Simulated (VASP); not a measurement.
Write the native input for VASP 6.6.1 that does the following.

| Property | Result |
| --- | --- |
| Task | single point |
| Functional | r2SCAN |
| Potentials or basis | VASP PAW PBE potentials, release 64 (Pb_d, O) |
| Cutoff | 660 eV |
| k mesh | 8 × 8 × 8 |
| Occupations | fermi-dirac, width 0.02 eV |
| Spin | no spin polarisation |
| Dipole correction | no |
| Further INCAR settings | ALGO = Normal; EDIFF = 1e-06; NBANDS = 17 |

Crystal: PbO.

```xyz
2
Lattice="3.1522 -0.0271 -0.0271 -0.0271 3.1522 -0.0271 -0.0271 -0.0271 3.1522" Properties=species:S:1:pos:R:3 pbc="T T T"
Pb    0.0000    0.0000    0.0000
O     1.5490    1.5490    1.5490
```

This cell differs from its parent crystal: strain along [111] -2.6%.

These files were run (other wordings do the same):

POSCAR

```
PbO
1.0
    3.1522410082     -0.0271306380     -0.0271306380
   -0.0271306380      3.1522410082     -0.0271306380
   -0.0271306380     -0.0271306380      3.1522410082
Pb O
1 1
Direct
    0.0000000000      0.0000000000      0.0000000000
    0.5000000000      0.5000000000      0.5000000000
```

INCAR.step1

```
PREC     = Accurate       # precision mode
ENCUT    = 660            # plane-wave cutoff, eV
ISMEAR   = -1             # smearing method
SIGMA    = 0.02           # smearing width, eV
LREAL    = False          # projectors in reciprocal space
LASPH    = True           # aspherical terms in the spheres
NELM     = 120            # most SCF steps
NBANDS   = 17             # bands
GGA      = PE             # functional
ALGO     = Normal         # electronic algorithm
EDIFF    = 1E-5           # SCF threshold, eV
LWAVE    = True           # write WAVECAR
LCHARG   = False          # write CHGCAR
GGA_COMPAT= False
```

INCAR.step2

```
PREC     = Accurate       # precision mode
ENCUT    = 660            # plane-wave cutoff, eV
EDIFF    = 1E-6           # SCF threshold, eV
ISMEAR   = -1             # smearing method
SIGMA    = 0.02           # smearing width, eV
LREAL    = False          # projectors in reciprocal space
LASPH    = True           # aspherical terms in the spheres
NELM     = 120            # most SCF steps
ALGO     = Normal         # electronic algorithm
ISIF     = 2              # what is computed and relaxed
LWAVE    = False          # write WAVECAR
LCHARG   = False          # write CHGCAR
METAGGA  = R2SCAN         # meta-GGA
LMIXTAU  = True         
NBANDS   = 17             # bands
ISTART   = 1            
GGA_COMPAT= False
```

KPOINTS

```
Automatic mesh
0
Gamma
  8 8 8
```

Potentials or basis: VASP PAW PBE potentials, release 64 (Pb_d, O).

Command:

```console
$ cat potpaw_PBE.64/Pb_d/POTCAR potpaw_PBE.64/O/POTCAR > POTCAR
$ cp INCAR.step1 INCAR
$ mpirun -np 1 vasp_std > vasp.out
$ cp INCAR.step2 INCAR
$ mpirun -np 1 vasp_std > vasp.out
```

Results of the run:

```
Pressure               : 3.2 GPa
Band gap on the k mesh : 0.43 eV (least direct gap 0.51 eV)
```

Caveat: the cell differs from its parent crystal (strain along [111] -2.6%); the cell stands under pressure; the structure was generated, so it needn't be the stable form of PbO; the PAW data sets were made with another functional, which shifts forces and pressure a little; spin-orbit coupling is left out, which moves the levels of the heavy elements.

Run time: 2.3 min on 1 thread of Intel Xeon 8481C, on a shared host, peak memory 0.2 GiB.
